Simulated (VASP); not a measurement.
# Na: single point with PBEsol+D3(BJ)

Crystal: Na.

```
Na
1.0
    -1.26248    1.26248    1.26248
     1.26248   -1.26248    1.26248
     1.26248    1.26248   -1.26248
Na
1
Direct
  0.00000 0.00000 0.00000
```

```json
{
  "Program": "VASP 6.6.1",
  "Task": "single point",
  "Functional": "PBEsol",
  "Dispersion": "D3(BJ)",
  "Potentials or basis": "VASP PAW PBE potentials, release 64 (Na_pv)",
  "Cutoff": "500 eV",
  "k mesh": "14 × 14 × 14",
  "Occupations": "gaussian, width 0.1 eV",
  "Spin": "no spin polarisation"
}
```

```
Pressure                   : 201.9 GPa
Band gap on the k mesh     : zero (an odd number of electrons rules out a gap without spin polarisation)
Dispersion energy per atom : -0.735 eV
```

Levels at points of the mesh, in eV from the Fermi level:
| k point | band 1 | band 2 | band 3 | band 4 | band 5 | band 6 |
| --- | --- | --- | --- | --- | --- | --- |
| (0.00, 0.00, 0.00) | -27.41 | -27.41 | -27.41 | -8.27 | 24.13 | 24.13 |
| (0.50, 0.00, 0.00) | -30.06 | -28.06 | -27.48 | 1.88 | 2.07 | 14.54 |
| (0.50, 0.50, 0.50) | -28.94 | -28.94 | -28.94 | 4.48 | 4.48 | 13.88 |

Wall time 3.6 s on 1 thread of Intel Xeon 8481C, on a shared host, peak memory 0.13 GiB.

Caveat: the cell stands under pressure; the PAW data sets were made with another functional, which shifts forces and pressure a little.
